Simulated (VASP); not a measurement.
SiO2, 12 atoms in the cell. The structure is orthorhombic, space group Imma (No. 74). Conventional cell: a = 5.211 Å, b = 9.489 Å, c = 8.824 Å, α = 90.00°, β = 90.00°, γ = 90.00°. Within 2.1 Å of Si (site symmetry m) lie 4 O at 1.59 to 1.60 Å. O (site symmetry 2/m) has 2 Si at 1.59 Å within 2.1 Å. Within 2.1 Å of O (site symmetry 2) lie 2 Si at 1.60 Å. Within 2.1 Å of O (site symmetry mm2) lie 2 Si at 1.60 Å. 

| Quantity | Value |
| --- | --- |
| Program | VASP 6.6.1 |
| Task | single point |
| Functional | PBE |
| Potentials or basis | VASP PAW PBE potentials, release 64 (Si, O) |
| Cutoff | 520 eV |
| k mesh | 6 × 6 × 6 |
| Occupations | fermi-dirac, width 0.05 eV |
| Spin | no spin polarisation |
| Dipole correction | no |
| Further INCAR settings | ALGO = Normal; EDIFF = 1e-06; NBANDS = 44 |

Potentials or basis: VASP PAW PBE potentials, release 64 (Si, O).

Run with:

```console
$ cat potpaw_PBE.64/Si/POTCAR potpaw_PBE.64/O/POTCAR > POTCAR
$ mpirun -np 1 vasp_std > vasp.out
```

Hardware: 1 thread of AMD EPYC 9R45 96-Core Processor (Zen 5) (shared host).

**Question.** How long does it take, and how much memory?

**Answer.** Wall time 7.1 min on 1 thread of AMD EPYC 9R45 96-Core Processor (Zen 5), with other jobs on the host, peak memory 0.53 GiB. Counts: scf iterations 15, k points 46.
